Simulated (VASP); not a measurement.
# Cd4HgAs3 (P4/mmm) in VASP: single point with HSE06

Aim: the single point of Cd4HgAs3 with HSE06.

Everything below comes from runs of VASP 6.6.1. Logs are shortened: lines on timing, memory, paths and dates and some standing lists are left out, and cuts for length are marked.

## Step 1: The cell of the first run

The structure is tetragonal, space group P4/mmm (No. 123). Conventional cell: a = 4.325 Å, b = 4.325 Å, c = 10.370 Å, α = 90.00°, β = 90.00°, γ = 90.00°. Hg (site symmetry 4/mmm) has 8 As at 3.69 Å and 8 Cd at 4.11 Å and 4 Hg at 4.33 Å within 4.8 Å. Within 3.4 Å of Cd (site symmetry 2mm) lie 4 As at 2.59 to 2.75 Å and 5 Cd at 3.06 to 3.39 Å. As (site symmetry 4mm) has 4 Cd at 2.59 Å within 3.4 Å. As (site symmetry 4/mmm) has 8 Cd at 2.75 Å within 3.6 Å.

## Step 2: Single point, HSE06

POSCAR reads:

```
Cd4HgAs3
1.0
    4.3252850000      0.0000000000      0.0000000000
    0.0000000000      4.3252850000      0.0000000000
    0.0000000000      0.0000000000     10.3704930000
Hg Cd As
1 4 3
Direct
    0.0000000000      0.0000000000      0.5000000000
    0.0000000000      0.5000000000      0.1632300000
    0.5000000000      0.0000000000      0.1632300000
    0.0000000000      0.5000000000      0.8367700000
    0.5000000000      0.0000000000      0.8367700000
    0.5000000000      0.5000000000      0.3015000000
    0.5000000000      0.5000000000      0.6985000000
    0.0000000000      0.0000000000      0.0000000000
```

INCAR.step1 reads:

```
SYSTEM = Cd4HgAs3
  PREC = Accurate
  ENCUT = 520
  EDIFF = 1E-5
  ISMEAR = -1
  SIGMA = 0.0949
  LREAL = .False.
  LASPH = .True.
  NELM = 60
  ALGO = Normal
  ISIF = 2
  LWAVE = .True.
  LCHARG = .False.
  GGA = PE
  NBANDS = 48
```

INCAR.step2 reads:

```
SYSTEM = Cd4HgAs3
  PREC = Accurate
  ENCUT = 520
  EDIFF = 1E-6
  ISMEAR = -1
  SIGMA = 0.0949
  LREAL = .False.
  LASPH = .True.
  NELM = 60
  ALGO = Normal
  ISIF = 2
  LWAVE = .False.
  LCHARG = .False.
  GGA = PE
  LHFCALC = .True.
  HFSCREEN = 0.2079
  PRECFOCK = Fast
  ISTART = 1
  NBANDS = 48
```

KPOINTS reads:

```
regular mesh
0
Gamma
  3 3 1
  0 0 0
```

Potentials or basis: VASP PAW PBE potentials, release 64 (Hg, Cd, As).

Started as:

```
$ cat potpaw_PBE.64/Hg/POTCAR potpaw_PBE.64/Cd/POTCAR potpaw_PBE.64/As/POTCAR > POTCAR
$ cp INCAR.step1 INCAR
$ mpirun -np 1 vasp_std > vasp.out
$ cp INCAR.step2 INCAR
$ mpirun -np 1 vasp_std > vasp.out
```

OUTCAR:

```text
SYSTEM = Cd4HgAs3
   PREC = Accurate
   ENCUT = 520
   EDIFF = 1E-6
   ISMEAR = -1
   LREAL = .False.
   LASPH = .True.
   NELM = 60
   ISIF = 2
   GGA = PE
   LHFCALC = .True.
   HFSCREEN = 0.2079
   PRECFOCK = Fast
   ISTART = 1

 ion  position               nearest neighbor table
   1  0.000  0.000  0.500-
   2  0.000  0.500  0.163-   6 2.59   6 2.59   8 2.75   8 2.75   3 3.06   3 3.06   3 3.06   3 3.06
                             4 3.39
   3  0.500  0.000  0.163-   6 2.59   6 2.59   8 2.75   8 2.75   2 3.06   2 3.06   2 3.06   2 3.06
                             5 3.39
   4  0.000  0.500  0.837-   7 2.59   7 2.59   8 2.75   8 2.75   5 3.06   5 3.06   5 3.06   5 3.06
                             2 3.39
   5  0.500  0.000  0.837-   7 2.59   7 2.59   8 2.75   8 2.75   4 3.06   4 3.06   4 3.06   4 3.06
                             3 3.39
   6  0.500  0.500  0.301-   2 2.59   3 2.59   3 2.59   2 2.59
   7  0.500  0.500  0.699-   4 2.59   5 2.59   5 2.59   4 2.59
   8  0.000  0.000  0.000-   2 2.75   3 2.75   4 2.75   5 2.75   2 2.75   4 2.75   3 2.75   5 2.75

  LATTYP: Found a simple tetragonal cell.
 ALAT       =     4.3252850000
 C/A-ratio  =     2.3976438547

  Lattice vectors:

 A1 = (   4.3252850000,   0.0000000000,   0.0000000000)
 A2 = (   0.0000000000,   4.3252850000,   0.0000000000)
 A3 = (   0.0000000000,   0.0000000000,  10.3704930000)

Analysis of symmetry for initial positions (statically):
=====================================================================
 Subroutine PRICEL returns:
 Original cell was already a primitive cell.

 Routine SETGRP: Setting up the symmetry group for a
 simple tetragonal supercell.

 Subroutine GETGRP returns: Found 16 space group operations
 (whereof 16 operations were pure point group operations)
 out of a pool of 16 trial point group operations.

The static configuration has the point symmetry D_4h.

Analysis of symmetry for dynamics (positions and initial velocities):
=====================================================================
 Subroutine PRICEL returns:
 Original cell was already a primitive cell.

 Routine SETGRP: Setting up the symmetry group for a
 simple tetragonal supercell.

 Subroutine GETGRP returns: Found 16 space group operations
 (whereof 16 operations were pure point group operations)
 out of a pool of 16 trial point group operations.

The dynamic configuration has the point symmetry D_4h.

 Subroutine INISYM returns: Found 16 space group operations
 (whereof 16 operations are pure point group operations),
 and found     1 'primitive' translations

----------------------------------------------------------------------------------------

                                     Primitive cell

  volume of cell :     194.0121

  direct lattice vectors                    reciprocal lattice vectors
     4.325285000  0.000000000  0.000000000     0.231198638  0.000000000  0.000000000
     0.000000000  4.325285000  0.000000000     0.000000000  0.231198638  0.000000000
     0.000000000  0.000000000 10.370493000     0.000000000  0.000000000  0.096427431

  length of vectors
     4.325285000  4.325285000 10.370493000     0.231198638  0.231198638  0.096427431

  position of ions in fractional coordinates (direct lattice)
     0.000000000  0.000000000  0.500000000
     0.000000000  0.500000000  0.163230000
     0.500000000  0.000000000  0.163230000
     0.000000000  0.500000000  0.836770000
     0.500000000  0.000000000  0.836770000
     0.500000000  0.500000000  0.301500000
     0.500000000  0.500000000  0.698500000
     0.000000000  0.000000000  0.000000000

  ion indices of the primitive-cell ions
   primitive index   ion index
                 1           1
                 2           2
                 3           3
                 4           4
                 5           5
                 6           6
                 7           7
                 8           8

----------------------------------------------------------------------------------------

 KPOINTS: regular mesh

Automatic generation of k-mesh.
 Grid dimensions read from file:
 generate k-points for:    3    3    1

 Generating k-lattice:

  Cartesian coordinates                     Fractional coordinates (reciprocal lattice)
     0.077066213  0.000000000  0.000000000     0.333333333  0.000000000  0.000000000
     0.000000000  0.077066213  0.000000000     0.000000000  0.333333333  0.000000000
     0.000000000  0.000000000  0.096427431     0.000000000  0.000000000  1.000000000

  Length of vectors
     0.077066213  0.077066213  0.096427431

  Shift w.r.t. Gamma in fractional coordinates (k-lattice)
     0.000000000  0.000000000  0.000000000

 Subroutine IBZKPT returns following result:
 ===========================================

 Found      3 irreducible k-points:

 Following reciprocal coordinates:
            Coordinates               Weight
  0.000000  0.000000  0.000000      1.000000
  0.333333  0.000000  0.000000      4.000000
  0.333333  0.333333  0.000000      4.000000
   k-points           NKPTS =      3   k-points in BZ     NKDIM =      9   number of bands    NBANDS=     48
   number of dos      NEDOS =    301   number of ions     NIONS =      8
   total plane-waves  NPLWV =  81920
   dimension x,y,z NGX =    32 NGY =   32 NGZ =   80
   dimension x,y,z NGXF=    64 NGYF=   64 NGZF=  160
   ions per type =               1   4   3
   NGX,Y,Z   is equivalent  to a cutoff of  12.30, 12.30, 12.82 a.u.
   NGXF,Y,Z  is equivalent  to a cutoff of  24.60, 24.60, 25.65 a.u.
 SYSTEM =  Cd4HgAs3
   PREC   = accura    normal or accurate (medium, high low for compatibility)
   ISTART =      1    job   : 0-new  1-cont  2-samecut
   ICHARG =      0    charge: 1-file 2-atom 10-const
   ISPIN  =      1    spin polarized calculation?
   LNONCOLLINEAR =      F non collinear calculations
   LSORBIT =      F    spin-orbit coupling
   LASPH  =      T    aspherical Exc in radial PAW
   ENCUT  =  520.0 eV  38.22 Ry    6.18 a.u.   8.04  8.04 19.28*2*pi/ulx,y,z
   NELM   =     60;   NELMIN=  2; NELMDL=  0     # of ELM steps
   EDIFF  = 0.1E-05   stopping-criterion for ELM
   LREAL  =      F    real-space projection
   EDIFFG = 0.1E-04   stopping-criterion for IOM
   NSW    =      0    number of steps for IOM
   IBRION =     -1    ionic relax: 0-MD 1-quasi-New 2-CG
   NFREE  =      0    steps in history (QN), initial steepest desc. (CG)
   ISIF   =      2    stress and relaxation
   ISYM   =      3    0-nonsym 1-usesym 2-fastsym
   POTIM  = 0.5000    time-step for ionic-motion
   TEBEG  =    0.0;   TEEND  =   0.0 temperature during run
   PSTRESS=    0.0 pullay stress
   NELECT =      75.0000    total number of electrons
   NUPDOWN=      -1.0000    fix difference up-down
   EMIN   =  10.00;   EMAX   =-10.00  energy-range for DOS
   EFERMI =   0.00;   METHOD = LEGACY
   ISMEAR =    -1;   SIGMA  =   0.09  broadening in eV -4-tet -1-fermi 0-gaus
   EFERMI_NEDOS =   21; number of points for ismear=-14 and -15
   IALGO  =     38    algorithm
   IMIX   =      1    mixing-type and parameters
     AMIX     =   0.40;   BMIX     =  1.00
     AMIX_MAG =   1.60;   BMIX_MAG =  1.00
  volume/ion in A,a.u.               =      24.25       163.66
  Fermi-wavevector in a.u.,A,eV,Ry     =   1.192575  2.253640 19.350678  1.422235
  Thomas-Fermi vector in A             =   2.328610
   LORBIT       =      0    0 simple, 1 ext, 2 COOP (PROOUT), +10 PAW based schemes
   GGA     = PE    functional components
   LHFCALC =     T    Hartree Fock is set to
   PRECFOCK=fast      Normal, Fast or Accurate (Low or Medium for compatibility)
   ENCUT4O =  -1.0   cutoff for four orbital integrals eV
   NKREDX  =     1    reduce k-point grid by
   NKREDY  =     1    reduce k-point grid by
   NKREDZ  =     1    reduce k-point grid by
   AEXX    =    0.2500 exact exchange contribution
   HFSCREEN=    0.2079 screening length (either q_TF or 0.3 A-1)
   HFSCREENC=   0.2079 screening length for correlation (either q_TF or 0.3 A-1)
   ENCUTFOCK=  -1.0 apply spherical cutoff to Coloumb kernel
   IVDW    =     0    specifies the selected vdW correction
   LEPSILON=     F    determine dielectric tensor
   LRPA    =     F    only Hartree local field effects (RPA)
 non-spin polarized calculation
  energy-cutoff  :      520.00
  volume of cell :      194.01
 maximum number of plane-waves:      5242
  NGX = 18; NGY = 18; NGZ = 48

 number of electron      74.9999965 magnetization

 Free energy of the ion-electron system (eV)
  ---------------------------------------------------
  ext. energy  EPLUGINS =         0.00000000
  ---------------------------------------------------
  free energy    TOTEN  =       -19.53354067 eV

  energy without entropy =      -19.42767271  energy(sigma->0) =      -19.48060669

 E-fermi :   2.0519     XC(G=0):  -8.1590

 val. band max:        1.9490203032   @ k =   0.3333   0.0000   0.0000
 cond. band min:       2.2461455482   @ k =   0.0000   0.0000   0.0000
 fundamental gap:      0.2971252449
 Fermi energy:         2.0518728904

 k-point     1 :       0.0000    0.0000    0.0000
  band No.  band energies     occupation
      1     -11.5235      2.00000
      2     -10.6687      2.00000
      3     -10.6610      2.00000
      4      -8.9385      2.00000
      5      -8.9087      2.00000
      6      -8.8221      2.00000
[... 40 lines left out ...]
     47       8.2821      0.00000
     48       8.2821      0.00000

 k-point     2 :       0.3333    0.0000    0.0000
  band No.  band energies     occupation
      1     -11.2600      2.00000
      2     -10.4715      2.00000
      3     -10.4284      2.00000
      4      -8.6827      2.00000
      5      -8.6111      2.00000
      6      -8.5865      2.00000
[... 40 lines left out ...]
     47       7.9408      0.00000
     48       8.5329      0.00000

 k-point     3 :       0.3333    0.3333    0.0000
  band No.  band energies     occupation
      1     -11.1252      2.00000
      2     -10.3421      2.00000
      3     -10.2888      2.00000
      4      -8.7639      2.00000
      5      -8.7069      2.00000
      6      -8.5343      2.00000
[... 40 lines left out ...]
     47       8.7390      0.00000
     48       8.9621      0.00000

------------------------ aborting loop because EDIFF is reached ----------------------------------------

  FORCE on cell =-STRESS in cart. coord.  units (eV):
  Direction    XX          YY          ZZ          XY          YZ          ZX
  --------------------------------------------------------------------------------------
  -------------------------------------------------------------------------------------
  Total       10.7487528     10.7487528      8.1700297      0.0000000      0.0000000     -0.0000000
  in kB       88.7645989     88.7645989     67.4691685      0.0000000      0.0000000     -0.0000000
  external PRESSURE =      81.6661221 kB  Pullay stress =       0.0000000 kB

 VOLUME and BASIS-vectors are now :
 -----------------------------------------------------------------------------
  energy-cutoff  :      520.00
  volume of cell :      194.01
      direct lattice vectors                 reciprocal lattice vectors
     4.325285000  0.000000000  0.000000000     0.231198638  0.000000000  0.000000000
     0.000000000  4.325285000  0.000000000     0.000000000  0.231198638  0.000000000
     0.000000000  0.000000000 10.370493000     0.000000000  0.000000000  0.096427431

 POSITION                                       TOTAL-FORCE (eV/Angst)
 -----------------------------------------------------------------------------------
      0.00000      0.00000      5.18525         0.000000      0.000000      0.000000
      0.00000      2.16264      1.69278         0.000000     -0.000000      0.182470
      2.16264      0.00000      1.69278         0.000000      0.000000      0.182470
      0.00000      2.16264      8.67772         0.000000     -0.000000     -0.182470
      2.16264      0.00000      8.67772        -0.000000      0.000000     -0.182470
      2.16264      2.16264      3.12670        -0.000000      0.000000      1.170980
      2.16264      2.16264      7.24379         0.000000      0.000000     -1.170980
      0.00000      0.00000      0.00000         0.000000      0.000000      0.000000
 -----------------------------------------------------------------------------------
    total drift:                               -0.000000     -0.000001     -0.000004

  FREE ENERGIE OF THE ION-ELECTRON SYSTEM (eV)
  ---------------------------------------------------
  free  energy   TOTEN  =       -19.5335406690 eV

  energy  without entropy=      -19.4276727146  energy(sigma->0) =      -19.48060669
```

Run time: 8.2 min. Hardware: 1 thread of AMD EPYC 7R13 (Zen 3), shared host; peak memory 0.39 GiB.

What came out:

```yaml
Free_energy: -19.5335 eV
Pressure: 8.2 GPa
Largest_force: 1.171 eV/Å
Band_gap_on_the_k_mesh: zero (an odd number of electrons rules out a gap without spin polarisation)
```

Forces on the atoms (eV/Å):
```
Hg   0.000  0.000  0.000
Cd   0.000  0.000  0.182
Cd   0.000  0.000  0.182
Cd   0.000  0.000 -0.182
Cd   0.000  0.000 -0.182
As   0.000  0.000  1.171
As   0.000  0.000 -1.171
As   0.000  0.000  0.000
```

Stress tensor (GPa, compression positive):
```
8.88 0.00 0.00
0.00 8.88 0.00
0.00 0.00 6.75
```

Caveat: the k points lie up to 0.61 Å⁻¹ apart, too coarse for converged energies and pressures of a metal; the PAW data sets were made with another functional, which shifts forces and pressure a little; spin-orbit coupling is left out, which moves the levels of the heavy elements.

The gap in the log of VASP goes by the Fermi energy; the results here count the filled bands.